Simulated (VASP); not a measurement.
# SiNi2 (Pnma) in VASP: a series of runs

The runs below take SiNi2 through relaxation of cell and atoms, single point, with PBE+D4, revPBE+D3(BJ).

Everything below comes from runs of VASP 6.6.1. Logs are shortened: lines on timing, memory, paths and dates and some standing lists are left out, and cuts for length are marked.

### 1 The cell of the first run

The structure is orthorhombic, space group Pnma (No. 62). The conventional cell has a = 4.990 Å, b = 3.720 Å, c = 7.030 Å, α = 90.00°, β = 90.00°, γ = 90.00°. Ni (site symmetry m) has 5 Si at 2.28 to 2.71 Å and 8 Ni at 2.53 to 2.71 Å within 3.0 Å. Ni (site symmetry m) has 5 Si at 2.34 to 2.57 Å and 8 Ni at 2.53 to 2.71 Å within 3.1 Å. Si (site symmetry m) has 10 Ni at 2.28 to 2.71 Å within 3.0 Å.

### 2 Relaxation of cell and atoms, PBE+D4, collinear spin, ferromagnetic start

Input file INCAR:

```
  PREC = Accurate
  ENCUT = 600
  EDIFF = 1E-6
  ISMEAR = -1
  SIGMA = 0.05
  LREAL = False
  LASPH = True
  NELM = 150
  ALGO = Normal
  ISIF = 3
  LWAVE = False
  LCHARG = False
  ISPIN = 2
  MAGMOM = 1 1 1 1 1 1 1 1 0 0 0 0
  LORBIT = 11
  LMAXMIX = 4
  GGA = PE
  IVDW = 13
  IBRION = 2
  NSW = 60
  EDIFFG = -0.01
  KPAR = 4
```

Input file KPOINTS:

```
regular mesh
0
Gamma
  6 7 4
```

Input file POSCAR:

```
SiNi2
1.0
    4.9900000000      0.0000000000      0.0000000000
    0.0000000000      3.7200000000      0.0000000000
    0.0000000000      0.0000000000      7.0300000000
Ni Si
8 4
Direct
    0.3250000000      0.7500000000      0.9370000000
    0.6750000000      0.2500000000      0.0630000000
    0.1750000000      0.2500000000      0.4370000000
    0.8250000000      0.7500000000      0.5630000000
    0.4580000000      0.7500000000      0.2970000000
    0.5420000000      0.2500000000      0.7030000000
    0.0420000000      0.2500000000      0.7970000000
    0.9580000000      0.7500000000      0.2030000000
    0.7860000000      0.7500000000      0.8860000000
    0.2140000000      0.2500000000      0.1140000000
    0.7140000000      0.2500000000      0.3860000000
    0.2860000000      0.7500000000      0.6140000000
```

Potentials or basis: VASP PAW PBE potentials, release 64 (Ni, Si).

Launch:

```bash
cat potpaw_PBE.64/Ni/POTCAR potpaw_PBE.64/Si/POTCAR > POTCAR
mpirun -np 4 vasp_std > vasp.out
```

OUTCAR:

```text
PREC = Accurate
   ENCUT = 600
   EDIFF = 1E-6
   ISMEAR = -1
   LREAL = False
   LASPH = True
   NELM = 150
   ISIF = 3
   ISPIN = 2
   LORBIT = 11
   GGA = PE
   IVDW = 13
   IBRION = 2
   NSW = 60
   EDIFFG = -0.01

 ion  position               nearest neighbor table
   1  0.325  0.750  0.937-  12 2.28  10 2.31  10 2.31   9 2.33   7 2.53   7 2.53   5 2.62   8 2.62
                             2 2.70   2 2.70   6 2.71   6 2.71   9 2.71
   2  0.675  0.250  0.063-  11 2.28   9 2.31   9 2.31  10 2.33   8 2.53   8 2.53   6 2.62   7 2.62
                             1 2.70   1 2.70   5 2.71   5 2.71  10 2.71
   3  0.175  0.250  0.437-  10 2.28  12 2.31  12 2.31  11 2.33   5 2.53   5 2.53   7 2.62   6 2.62
                             4 2.70   4 2.70   8 2.71   8 2.71  11 2.71
   4  0.825  0.750  0.563-   9 2.28  11 2.31  11 2.31  12 2.33   6 2.53   6 2.53   8 2.62   5 2.62
                             3 2.70   3 2.70   7 2.71   7 2.71  12 2.71
   5  0.458  0.750  0.297-  11 2.34  11 2.34  12 2.39   3 2.53   3 2.53  10 2.57  10 2.57   8 2.58
                             8 2.58   1 2.62   4 2.62   2 2.71   2 2.71
   6  0.542  0.250  0.703-  12 2.34  12 2.34  11 2.39   4 2.53   4 2.53   9 2.57   9 2.57   7 2.58
                             7 2.58   2 2.62   3 2.62   1 2.71   1 2.71
   7  0.042  0.250  0.797-   9 2.34   9 2.34  10 2.39   1 2.53   1 2.53  12 2.57  12 2.57   6 2.58
                             6 2.58   3 2.62   2 2.62   4 2.71   4 2.71
   8  0.958  0.750  0.203-  10 2.34  10 2.34   9 2.39   2 2.53   2 2.53  11 2.57  11 2.57   5 2.58
                             5 2.58   4 2.62   1 2.62   3 2.71   3 2.71
   9  0.786  0.750  0.886-   4 2.28   2 2.31   2 2.31   1 2.33   7 2.34   7 2.34   8 2.39   6 2.57
                             6 2.57   1 2.71  12 3.14  12 3.14
  10  0.214  0.250  0.114-   3 2.28   1 2.31   1 2.31   2 2.33   8 2.34   8 2.34   7 2.39   5 2.57
                             5 2.57   2 2.71  11 3.14  11 3.14
  11  0.714  0.250  0.386-   2 2.28   4 2.31   4 2.31   3 2.33   5 2.34   5 2.34   6 2.39   8 2.57
                             8 2.57   3 2.71  10 3.14  10 3.14
  12  0.286  0.750  0.614-   1 2.28   3 2.31   3 2.31   4 2.33   6 2.34   6 2.34   5 2.39   7 2.57
                             7 2.57   4 2.71   9 3.14   9 3.14

  LATTYP: Found a simple orthorhombic cell.
 ALAT       =     3.7200000000
 B/A-ratio  =     1.3413978495
 C/A-ratio  =     1.8897849462

  Lattice vectors:

 A1 = (   0.0000000000,  -3.7200000000,   0.0000000000)
 A2 = (   4.9900000000,   0.0000000000,   0.0000000000)
 A3 = (   0.0000000000,   0.0000000000,   7.0300000000)

Analysis of symmetry for initial positions (statically):
=====================================================================
 Subroutine PRICEL returns:
 Original cell was already a primitive cell.

 Routine SETGRP: Setting up the symmetry group for a
 simple orthorhombic supercell.

 Subroutine GETGRP returns: Found  8 space group operations
 (whereof  2 operations were pure point group operations)
 out of a pool of  8 trial point group operations.

The static configuration has the point symmetry S_2 .
 The point group associated with its full space group is D_2h.

Analysis of symmetry for dynamics (positions and initial velocities):
=====================================================================
 Subroutine PRICEL returns:
 Original cell was already a primitive cell.

 Routine SETGRP: Setting up the symmetry group for a
 simple orthorhombic supercell.

 Subroutine GETGRP returns: Found  8 space group operations
 (whereof  2 operations were pure point group operations)
 out of a pool of  8 trial point group operations.

The dynamic configuration has the point symmetry S_2 .
 The point group associated with its full space group is D_2h.

Analysis of structural, dynamic, and magnetic symmetry:
=====================================================================
 Subroutine PRICEL returns:
 Original cell was already a primitive cell.

 Routine SETGRP: Setting up the symmetry group for a
 simple orthorhombic supercell.

 Subroutine GETGRP returns: Found  8 space group operations
 (whereof  2 operations were pure point group operations)
 out of a pool of  8 trial point group operations.

The overall configuration has the point symmetry S_2 .
 The point group associated with its full space group is D_2h.

 Subroutine INISYM returns: Found  8 space group operations
 (whereof  2 operations are pure point group operations),
 and found     1 'primitive' translations

----------------------------------------------------------------------------------------

                                     Primitive cell

  volume of cell :     130.4965

  direct lattice vectors                    reciprocal lattice vectors
     4.990000000  0.000000000  0.000000000     0.200400802  0.000000000  0.000000000
     0.000000000  3.720000000  0.000000000     0.000000000  0.268817204  0.000000000
     0.000000000  0.000000000  7.030000000     0.000000000  0.000000000  0.142247511

  length of vectors
     4.990000000  3.720000000  7.030000000     0.200400802  0.268817204  0.142247511

[... 96 lines left out ...]
   LSORBIT =      F    spin-orbit coupling
   LASPH  =      T    aspherical Exc in radial PAW
   ENCUT  =  600.0 eV  44.10 Ry    6.64 a.u.   9.97  7.43 14.04*2*pi/ulx,y,z
   NELM   =    150;   NELMIN=  2; NELMDL= -5     # of ELM steps
   EDIFF  = 0.1E-05   stopping-criterion for ELM
   LREAL  =      F    real-space projection
   EDIFFG = -.1E-01   stopping-criterion for IOM
   NSW    =     60    number of steps for IOM
   IBRION =      2    ionic relax: 0-MD 1-quasi-New 2-CG
   NFREE  =      1    steps in history (QN), initial steepest desc. (CG)
   ISIF   =      3    stress and relaxation
   ISYM   =      2    0-nonsym 1-usesym 2-fastsym
   POTIM  = 0.5000    time-step for ionic-motion
   TEBEG  =    0.0;   TEEND  =   0.0 temperature during run
   PSTRESS=    0.0 pullay stress
   NELECT =      96.0000    total number of electrons
   NUPDOWN=      -1.0000    fix difference up-down
   EMIN   =  10.00;   EMAX   =-10.00  energy-range for DOS
   EFERMI =   0.00;   METHOD = LEGACY
   ISMEAR =    -1;   SIGMA  =   0.05  broadening in eV -4-tet -1-fermi 0-gaus
   EFERMI_NEDOS =   21; number of points for ismear=-14 and -15
   IALGO  =     38    algorithm
   IMIX   =      4    mixing-type and parameters
     AMIX     =   0.40;   BMIX     =  1.00
     AMIX_MAG =   1.60;   BMIX_MAG =  1.00
  volume/ion in A,a.u.               =      10.87        73.39
  Fermi-wavevector in a.u.,A,eV,Ry     =   1.477857  2.792744 29.715943  2.184060
  Thomas-Fermi vector in A             =   2.592209
   LORBIT       =     11    0 simple, 1 ext, 2 COOP (PROOUT), +10 PAW based schemes
   GGA     = PE    functional components
   LHFCALC =     F    Hartree Fock is set to
   AEXX    =    0.0000 exact exchange contribution
   IVDW    =    13    specifies the selected vdW correction
   LEPSILON=     F    determine dielectric tensor
   LRPA    =     F    only Hartree local field effects (RPA)
 conjugate gradient relaxation of ions
 spin polarized calculation
  energy-cutoff  :      600.00
  volume of cell :      130.50
 maximum number of plane-waves:      4377
 NGX is ok and might be reduce to    40

--------------------------------------- Ionic step        1  -------------------------------------------

 number of electron      95.9999968 magnetization       0.0015259

 number of electron      95.9999968 magnetization      -0.0004027

 Free energy of the ion-electron system (eV)
  ---------------------------------------------------
  ext. energy  EPLUGINS =         0.00000000
  ---------------------------------------------------
  free energy    TOTEN  =       -72.06639224 eV

  energy without entropy =      -72.01563135  energy(sigma->0) =      -72.04101180

------------------------ aborting loop because EDIFF is reached ----------------------------------------

  DFT-D4 for vdW energy calculation

  Edisp (eV):   -5.99220
[... 139 lines left out ...]
  FREE ENERGIE OF THE ION-ELECTRON SYSTEM (eV)
  ---------------------------------------------------
  free  energy   TOTEN  =       -78.0987851462 eV

  energy  without entropy=      -78.0489837482  energy(sigma->0) =      -78.07388445

[... ionic steps 4 to 12 ...]

--------------------------------------- Ionic step       13  -------------------------------------------

 number of electron      95.9999969 magnetization       0.0000000

 number of electron      95.9999969 magnetization      -0.0000000
[... 101 lines left out ...]
 number of electron      95.9999969 magnetization      -0.0000000

 number of electron      95.9999969 magnetization       0.0000000

 Free energy of the ion-electron system (eV)
  ---------------------------------------------------
  ext. energy  EPLUGINS =         0.00000000
  ---------------------------------------------------
  free energy    TOTEN  =       -72.02125118 eV

  energy without entropy =      -71.97256657  energy(sigma->0) =      -71.99690887

 E-fermi :  11.5011     XC(G=0): -13.0531

 val. band max:       11.4939017647   @ k =   0.3333   0.2857   0.2500
 cond. band min:      11.5075160477   @ k =   0.3333   0.4286   0.2500
 fundamental gap:      0.0136142830
 Fermi energy:        11.5010684483

 spin component 1

 k-point     1 :       0.0000    0.0000    0.0000
  band No.  band energies     occupation
      1      -1.3545      1.00000
      2       1.2462      1.00000
      3       1.3367      1.00000
      4       3.2756      1.00000
      5       4.7812      1.00000
      6       5.2364      1.00000
[... 1501 lines left out ...]
     59      16.9523      0.00000
     60      16.9523      0.00000

 [... further k-points ...]

 spin component 2

 k-point     1 :       0.0000    0.0000    0.0000
  band No.  band energies     occupation
      1      -1.3545      1.00000
      2       1.2462      1.00000
      3       1.3367      1.00000
      4       3.2756      1.00000
      5       4.7812      1.00000
      6       5.2364      1.00000
[... 1501 lines left out ...]
     59      16.9523      0.00000
     60      16.9523      0.00000

 [... further k-points ...]

 [bands above 60 left out]

------------------------ aborting loop because EDIFF is reached ----------------------------------------

  DFT-D4 for vdW energy calculation

  Edisp (eV):   -6.09754
[... 35 lines left out ...]
  FREE ENERGIE OF THE ION-ELECTRON SYSTEM (eV)
  ---------------------------------------------------
  free  energy   TOTEN  =       -78.1187922518 eV

  energy  without entropy=      -78.0701076375  energy(sigma->0) =      -78.09444994

 reached required accuracy - stopping structural energy minimisation

 total charge

# of ion       s       p       d       tot
------------------------------------------
    1        0.488   0.618   8.493   9.599
    2        0.488   0.618   8.493   9.599
    3        0.488   0.618   8.493   9.599
    4        0.488   0.618   8.493   9.599
    5        0.457   0.577   8.476   9.509
    6        0.457   0.577   8.476   9.509
    7        0.457   0.577   8.476   9.509
    8        0.457   0.577   8.476   9.509
    9        0.729   0.903   0.000   1.631
   10        0.729   0.903   0.000   1.631
   11        0.729   0.903   0.000   1.631
   12        0.729   0.903   0.000   1.631
--------------------------------------------------
tot          6.694   8.388  67.875  82.957

 magnetization (x)

# of ion       s       p       d       tot
------------------------------------------
    1        0.000  -0.000  -0.000  -0.000
    2        0.000  -0.000  -0.000  -0.000
    3        0.000  -0.000  -0.000  -0.000
    4        0.000  -0.000  -0.000  -0.000
    5       -0.000  -0.000  -0.000  -0.000
    6       -0.000  -0.000  -0.000  -0.000
    7       -0.000  -0.000  -0.000  -0.000
    8       -0.000  -0.000  -0.000  -0.000
    9        0.000   0.000   0.000   0.000
   10        0.000   0.000   0.000   0.000
   11        0.000   0.000   0.000   0.000
   12        0.000   0.000   0.000   0.000
--------------------------------------------------
tot          0.000   0.000  -0.000  -0.000
```

Run time: 45 min. Hardware: 4 MPI ranks of Intel Xeon Platinum 8259CL at 2.50GHz (Skylake/Cascade Lake), shared host; peak memory 0.74 GiB.

Results:

* Free energy: -78.1188 eV
* Relaxed volume: 10.67 Å³/atom
* Relaxed cell: a = 4.922 Å, b = 3.709 Å, c = 7.013 Å, α = 90.00°, β = 90.00°, γ = 90.00°
* Space group after relaxing (to 0.1 Å): Pnma (No. 62)
* Energy gained by relaxing: 5.0 meV/atom
* Ionic steps: 15
* Pressure after relaxing: 0.0 GPa
* Largest force after relaxing: 0.010 eV/Å
* Band gap on the k mesh: zero (filled and empty bands overlap)
* Net moment: 0.00 μB per cell
* Valence electrons inside the program's atomic spheres: Ni 9.60, 9.51 (each value once); Si 1.63
* Dispersion energy per atom: -0.508 eV

Forces in eV/Å, atoms in the order of the input:
```
Ni   0.003  0.000  0.006
Ni  -0.003  0.000 -0.006
Ni  -0.003  0.000  0.006
Ni   0.003  0.000 -0.006
Ni  -0.003  0.000 -0.009
Ni   0.003  0.000  0.009
Ni   0.003  0.000 -0.009
Ni  -0.003  0.000  0.009
Si   0.004  0.000  0.006
Si  -0.004  0.000 -0.006
Si  -0.004  0.000  0.006
Si   0.004  0.000 -0.006
```

The path:
| step | energy change (eV) | largest force (eV/Å) | pressure (GPa) | volume (Å³) |
| --- | --- | --- | --- | --- |
| 1 | 0.0000 | 0.3646 | -3.36 | 130.50 |
| 2 | -0.0237 | 0.1564 | 3.84 | 126.23 |
| 3 | -0.0402 | 0.2103 | 0.86 | 127.86 |
| 4 | -0.0526 | 0.1173 | 0.18 | 128.17 |
| 5 | -0.0532 | 0.1347 | 0.05 | 128.26 |
| 6 | -0.0559 | 0.0686 | -0.22 | 128.37 |
| 7 | -0.0563 | 0.0434 | -0.44 | 128.48 |
| 8 | -0.0578 | 0.0461 | 0.13 | 128.08 |
| 9 | -0.0579 | 0.0474 | 0.09 | 128.03 |
| 10 | -0.0579 | 0.0505 | 0.14 | 127.93 |
| 11 | -0.0595 | 0.0325 | 0.30 | 127.94 |
| 12 | -0.0597 | 0.0325 | 0.21 | 127.95 |
| 13 | -0.0598 | 0.0138 | -0.24 | 128.23 |
| 14 | -0.0600 | 0.0213 | -0.24 | 128.09 |
| 15 | -0.0602 | 0.0095 | -0.04 | 128.04 |

Final structure:
```xyz
12
Lattice="4.9224 0.0000 0.0000 0.0000 3.7093 0.0000 0.0000 0.0000 7.0128" Properties=species:S:1:pos:R:3 pbc="T T T"
Ni    1.6172    2.7820    6.5903
Ni    3.3051    0.9273    0.4225
Ni    0.8439    0.9273    3.0839
Ni    4.0784    2.7820    3.9289
Ni    2.2511    2.7820    2.0543
Ni    2.6712    0.9273    4.9585
Ni    0.2100    0.9273    5.5608
Ni    4.7123    2.7820    1.4521
Si    3.8958    2.7820    6.2162
Si    1.0266    0.9273    0.7967
Si    3.4878    0.9273    2.7097
Si    1.4346    2.7820    4.3031
```

Caveat: the moments typed at the start vanished in this run.

### 3 Single point, revPBE+D3(BJ), collinear spin, ferromagnetic start

This run uses another cell than the first one, of 10.42 Å³/atom.

Input file INCAR:

```
  ALGO = Normal
  EDIFF = 1E-6
  ENCUT = 520
  GGA = RE
  ISIF = 2
  ISMEAR = -1
  ISPIN = 2
  IVDW = 12
  KPAR = 4
  LASPH = T
  LCHARG = T
  LMAXMIX = 4
  LORBIT = 11
  LREAL = F
  LVHAR = T
  LWAVE = F
  MAGMOM = 1 1 1 1 1 1 1 1 0 0 0 0
  NBANDS = 64
  NELM = 150
  PREC = Accurate
  SIGMA = 0.05
```

Input file KPOINTS:

```
k-points
0
Gamma
  6 7 4
```

Input file POSCAR:

```
SiNi2
1.0
    4.8604228724      0.0000000000      0.0000000000
    0.0000000000      3.6885336423      0.0000000000
    0.0000000000      0.0000000000      6.9734985969
Ni Si
8 4
Direct
    0.3280786217      0.7500000000      0.9394308391
    0.6719213783      0.2500000000      0.0605691609
    0.1719213783      0.2500000000      0.4394308391
    0.8280786217      0.7500000000      0.5605691609
    0.4561790769      0.7500000000      0.2905899283
    0.5438209231      0.2500000000      0.7094100717
    0.0438209231      0.2500000000      0.7905899283
    0.9561790769      0.7500000000      0.2094100717
    0.7955549483      0.7500000000      0.8875872042
    0.2044450517      0.2500000000      0.1124127958
    0.7044450517      0.2500000000      0.3875872042
    0.2955549483      0.7500000000      0.6124127958
```

Potentials or basis: VASP PAW PBE potentials, release 64 (Ni, Si).

Launch:

```bash
cat potpaw_PBE.64/Ni/POTCAR potpaw_PBE.64/Si/POTCAR > POTCAR
mpirun -np 4 vasp_std > vasp.out
```

It took 4.2 min on 4 MPI ranks of Intel Xeon Platinum 8559C (Emerald Rapids), shared host; peak memory 0.62 GiB.

Results (log left out):

```yaml
Free_energy: -79.4355 eV
Pressure: -0.1 GPa
Largest_force: 0.013 eV/Å
Band_gap_on_the_k_mesh: zero (filled and empty bands overlap)
Net_moment: 0.00 μB per cell
Valence_electrons_inside_the_program's_atomic_spheres: Ni 9.64, 9.56 (each value once); Si 1.65
Dispersion_energy_per_atom: -1.010 eV
```

Forces in eV/Å, atoms in the order of the input:
```
Ni  -0.002  0.000  0.000
Ni   0.002  0.000  0.000
Ni   0.002  0.000  0.000
Ni  -0.002  0.000  0.000
Ni  -0.009  0.000 -0.009
Ni   0.009  0.000  0.009
Ni   0.009  0.000 -0.009
Ni  -0.009  0.000  0.009
Si  -0.010  0.000 -0.002
Si   0.010  0.000  0.002
Si   0.010  0.000 -0.002
Si  -0.010  0.000  0.002
```

Stress tensor (GPa, compression positive):
```
-0.14  0.00  0.00
 0.00 -0.02  0.00
 0.00  0.00 -0.16
```

Levels at points of the mesh, in eV from the Fermi level:
Spin up:
```tsv
k point	band 45	band 46	band 47	band 48	band 49	band 50	band 51	band 52
(0.00, 0.00, 0.00)	-1.00	-0.97	-0.63	-0.11	0.77	0.99	1.71	2.43
(0.50, 0.00, 0.00)	-0.98	-0.98	1.23	1.23	2.11	2.11	2.94	2.94
(0.00, 0.00, 0.50)	-1.08	-1.08	-0.36	-0.36	0.19	0.19	1.39	1.39
(0.50, 0.00, 0.50)	-0.54	-0.54	0.24	0.24	1.89	1.89	1.89	1.89
```
Spin down:
| k point | band 46 | band 47 | band 48 | band 49 | band 50 | band 51 |
| --- | --- | --- | --- | --- | --- | --- |
| (0.00, 0.00, 0.00) | -0.97 | -0.63 | -0.11 | 0.77 | 0.99 | 1.71 |
| (0.50, 0.00, 0.00) | -0.98 | 1.23 | 1.23 | 2.11 | 2.11 | 2.94 |
| (0.00, 0.00, 0.50) | -1.08 | -0.36 | -0.36 | 0.19 | 0.19 | 1.39 |
| (0.50, 0.00, 0.50) | -0.54 | 0.24 | 0.24 | 1.89 | 1.89 | 1.89 |

Caveat: the dispersion term is far too large for a dense solid, which distorts pressure and volume; the moments typed at the start vanished in this run; the PAW data sets were made with another functional, which shifts forces and pressure a little.
